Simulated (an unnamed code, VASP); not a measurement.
TiB2: VASP beside the unnamed code

The input INCAR:

```
SYSTEM = TiB2
PREC     = Accurate       ! precision mode
ENCUT    = 600            ! plane-wave cutoff, eV
EDIFF    = 1E-7           ! SCF threshold, eV
ISMEAR   = -1             ! smearing method
SIGMA    = 0.15           ! smearing width, eV
LREAL    = .FALSE.        ! projectors in reciprocal space
LASPH    = .TRUE.         ! aspherical terms in the spheres
NELM     = 80             ! most SCF steps
ALGO     = Normal         ! electronic algorithm
ISIF     = 3              ! what is computed and relaxed
LWAVE    = .FALSE.        ! write WAVECAR
LCHARG   = .FALSE.        ! write CHGCAR
IBRION   = 2              ! ionic algorithm
NSW      = 80             ! ionic steps
EDIFFG   = -0.001         ! ionic threshold
```

KPOINTS

```
Automatic mesh
0
G
  15 15 12
  0 0 0
```

The input POSCAR:

```
TiB2
1.0
    2.9939207400      0.0000000029      0.0000000000
   -1.4969603725      2.5928114163      0.0000000000
    0.0000000000      0.0000000000      3.1595020479
Ti B
1 2
Direct
    0.0000000000      0.0000000000      0.0000000000
    0.3333333333      0.6666666667      0.5000000000
    0.6666666667      0.3333333333      0.5000000000
```

Input for the unnamed code:

```yaml
crystal:
  lattice:
    - [2.99392074, 2.9e-09, 0.0]
    - [-1.4969603725, 2.5928114163, 0.0]
    - [0.0, 0.0, 3.1595020479]
  atoms:
    - { symbol: Ti, position: [0.0, 0.0, 0.0] }
    - { symbol: B, position: [0.3333333333, 0.6666666667, 0.5] }
    - { symbol: B, position: [0.6666666667, 0.3333333333, 0.5] }
basis:
  ecutwfc: 420
kpoints:
  mp_grid: { grid: [15, 15, 12] }
hamiltonian:
  xc: lda
  pseudopotentials: { kind: paw, paw: { folder: soft_1 } }
scf:
  occupations: { method: fermi_dirac, width: 0.15 }
output:
  forces: true
  stress: true
  eigenvalues: true
relax:
  adjacent_minimum: "off"
  f_tol: 0.001
  max_steps: 60
  cell: { stress_tol: 0.01 }
```

Alike in both runs: task relaxation of cell and atoms; functional LDA; k mesh 15 × 15 × 12; occupations fermi-dirac, width 0.15 eV; no spin polarisation.

|  | VASP | unnamed code |
| --- | --- | --- |
| version | VASP 6.6.1 | unnamed code |
| potentials or method | VASP PAW LDA potentials, release 64 (Ti_sv, B), cutoff 600 eV | scalar-relativistic, plane waves, PAW |
| valence electrons in the cell | 18 | 18 |

|  | VASP | unnamed code | unnamed code less VASP |
| --- | --- | --- | --- |
| gap on the k mesh at the Fermi level, each at its own relaxed structure (eV) | none | none | - |
| relaxed volume (Å³/atom) | 8.20 | 8.18 | -0.017 |
| relaxed cell length with the largest relative difference (Å) | 3.162 | 3.160 | -0.0026 |

LDA's correlation is that of Perdew and Zunger in VASP and of Perdew and Wang (1992) in the unnamed code. A gap of «none» marks a metal or a gap that the smearing closes.

Run times:

- unnamed code: 4.8 s of wall time on 4 threads of an Arm Neoverse V1, started by `dft run input.yaml --threads 4 --pin off --max-ram 10240MiB --backend cpu --events-out ev --progress --plain --runs-dir out`.

Each run was timed once on a host shared with other jobs, which can slow it. The unnamed code's time covers its whole relaxation, of 4 steps. The unnamed code was a development build.
